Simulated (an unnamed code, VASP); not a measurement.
# Two plane-wave programs on InAs

```
In As
1.0
     4.33536    0.00000    0.00000
    -2.16768    3.75453    0.00000
     0.00000    0.00000   18.83906
In As
2 2
Direct
  0.33333 0.66667 0.27440
  0.33333 0.66667 0.53501
  0.66667 0.33333 0.23887
  0.66667 0.33333 0.49947
```

Alike in both runs: task single point; functional PBE; dispersion D3(BJ); k mesh 6 × 6 × 1; occupations gaussian, width 0.05 eV; no spin polarisation.

|  | VASP | unnamed code |
| --- | --- | --- |
| version | VASP 6.6.1 | unnamed code |
| potentials or method | VASP PAW PBE potentials, release 64 (In_d, As), cutoff 400 eV | scalar-relativistic, plane waves, PAW |
| valence electrons in the cell | 36 | 56 |

|  | VASP | unnamed code | unnamed code less VASP |
| --- | --- | --- | --- |
| gap on the k mesh at the Fermi level (eV) | 0.10 | 0.11 | +0.003 |
| least direct gap on the mesh (eV) | 0.11 | 0.11 | 0.000 |
| rms of the force components (eV/Å) | 0.033 | 0.032 | -0.0011 |

VASP's potentials hold 36 valence electrons a cell and the unnamed code's 56, so a difference there can come from the potentials and not from the codes.

How long it took:

- unnamed code: 6.2 s of wall time on 1 thread of an Intel Xeon Platinum 8488C (Sapphire Rapids), started by `dft run input.yaml --threads 1 --pin off --max-ram 3072MiB --backend cpu --events-out ev --progress --plain --runs-dir out`.

Each time is that of a single run on a host shared with other jobs, which can slow it. A run may also have computed things that aren't shown. The unnamed code was a development build.
